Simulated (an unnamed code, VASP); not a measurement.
# VIr3: VASP beside the unnamed code

```
CELL_PARAMETERS angstrom
3.81517 0.00000 0.00000
0.00000 3.81517 0.00000
0.00000 0.00000 3.81517
ATOMIC_POSITIONS crystal
V 0.00000 0.00000 0.00000
Ir 0.00000 0.50000 0.50000
Ir 0.50000 0.00000 0.50000
Ir 0.50000 0.50000 0.00000
```

Alike in both runs: task single point; functional r2SCAN; k mesh 9 × 9 × 9; no spin polarisation.

|  | VASP | unnamed code |
| --- | --- | --- |
| version | VASP 6.6.1 | unnamed code |
| potentials or method | VASP PAW PBE potentials, release 64 (V_sv, Ir) | PAW plane waves |
| plane-wave cutoff (eV) | 550 | 500 |
| occupations | fermi-dirac, width 0.1 eV | fermi-dirac |
| valence electrons in the cell | 40 | 64 |

|  | VASP | unnamed code | unnamed code less VASP |
| --- | --- | --- | --- |
| pressure (GPa) | 0.4 | -1.4 | -1.83 |

VASP's potentials were made for PBE, not for r2SCAN. VASP's potentials hold 40 valence electrons a cell and the unnamed code's 64, so a difference there can come from the potentials and not from the codes.

Spin-orbit coupling is off throughout.
